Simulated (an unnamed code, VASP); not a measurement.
**One calculation of GdB, two programs**

The input INCAR:

```
  ALGO = Normal
  EDIFF = 1E-6
  ENCUT = 520
  GGA = PE
  ISIF = 2
  ISMEAR = 0
  ISPIN = 2
  LASPH = T
  LCHARG = F
  LDAU = T
  LDAUJ = 0 0
  LDAUL = 3 -1
  LDAUPRINT = 1
  LDAUTYPE = 2
  LDAUU = 6 0
  LMAXMIX = 6
  LORBIT = 11
  LREAL = F
  LWAVE = F
  MAGMOM = 7.86 0.41
  NBANDS = 22
  NELM = 150
  PREC = Accurate
  SIGMA = 0.05
```

File KPOINTS:

```
k-points
0
Gamma
  10 10 10
```

POSCAR

```
GdB
1.0
    0.0000000000      2.6918508031      2.6918508031
    2.6918508031      0.0000000000      2.6918508031
    2.6918508031      2.6918508031      0.0000000000
Gd B
1 1
Direct
    0.5000000000      0.5000000000      0.5000000000
    0.0000000000      0.0000000000      0.0000000000
```

Input for the unnamed code:

```yaml
crystal:
  lattice:
    - [0.0, 2.6918508031, 2.6918508031]
    - [2.6918508031, 0.0, 2.6918508031]
    - [2.6918508031, 2.6918508031, 0.0]
  atoms:
    - { symbol: Gd, position: [0.5, 0.5, 0.5], spin: 7.86 }
    - { symbol: B, position: [0.0, 0.0, 0.0] }
basis:
  ecutwfc: 420
  ecutrho_ratio: 4
kpoints:
  mp_grid: { grid: [10, 10, 10] }
hamiltonian:
  xc: pbe
  hubbard:
    sites:
      - { species: Gd, l: f, u_eff: 6.0, starting_ns: start.occupation_matrices }
    ns_hold: { iters: 6 }
scf:
  occupations: { method: gaussian, width: 0.05 }
  lower_state_search: "off"
output:
  forces: true
  stress: true
  eigenvalues: true
  populations: true
  hubbard: { sites: [{ species: Gd, l: f }] }
magnetization:
  spin_polarized: true
```

Alike in both runs: task single point; functional PBE; k mesh 10 × 10 × 10; occupations gaussian, width 0.05 eV; collinear spin; Hubbard terms Gd f U = 6.0 eV.

```csv
,VASP,unnamed code
version,VASP 6.6.1,unnamed code
potentials or method,"VASP PAW PBE potentials, release 64 (Gd, B)","scalar-relativistic, plane waves, PAW"
plane-wave cutoff (eV),520,420
valence electrons in the cell,21,21
```

```csv
,VASP,unnamed code,unnamed code less VASP
gap on the k mesh at the Fermi level (eV),none,none,-
pressure (GPa),1.8,1.5,-0.28
net moment per atom (μB),4.04,4.03,-0.008
size of the moment on the site where the two differ most (μB),0.22,0.37,+0.151
```

Site moments also hang on the region over which each program counts them. The programs project onto different local orbitals, so the same U acts differently, and such runs can settle in different states. A gap of «none» marks a metal or a gap that the smearing closes. The unnamed code's warnings: filled band counts differ across k points.

Spin-orbit coupling is off throughout.

Run times:

- unnamed code: 4.6 s of wall time on 2 threads of an Arm Neoverse V2, started by `dft run input.yaml --threads 2 --pin off --max-ram 2662MiB --backend cpu --events-out ev --progress --plain --runs-dir out`.

Each run was timed once on a host shared with other jobs, which can slow it. A time includes anything else that the run computed. The unnamed code was a development build. These times show the scale of the cost.
